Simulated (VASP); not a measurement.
Crystal: Cr.

```
Cr
1.0
    -1.39425    1.39425    1.39425
     1.39425   -1.39425    1.39425
     1.39425    1.39425   -1.39425
Cr
1
Direct
  0.00000 0.00000 0.00000
```

Base run:

```yaml
Program: VASP 6.6.1
Functional: LDA
Potentials_or_basis: VASP PAW LDA potentials, release 64 (Cr_pv)
Cutoff: 500 eV
k_mesh: 16 × 16 × 16
Occupations: gaussian, width 0.6 eV
Spin: no spin polarisation
```

Its results: band gap on the k mesh zero (bands 6 and 7 overlap by 3.71 eV); pressure 1.0 GPa.

Q: The run is repeated on the same cell with these changes: occupations from gaussian, width 0.6 eV to methfessel-paxton, width 0.01 eV. What comes out?

A: Band gap on the k mesh zero (bands 6 and 7 overlap by 3.70 eV); pressure 0.0 GPa.

Caveats: an empty level that is flat over the whole mesh can mark a ghost state of the potentials, or a narrow d or f band; the run has no spin polarisation; so wide a smearing shifts energies and pressures (at least some runs).

Two timed runs behind this (LDA single point) needed 22 s of wall time each, on one MPI rank of AMD EPYC 7R13. Launch command: `mpirun -np 1 vasp_std > vasp.out`. The machines were shared with other jobs.
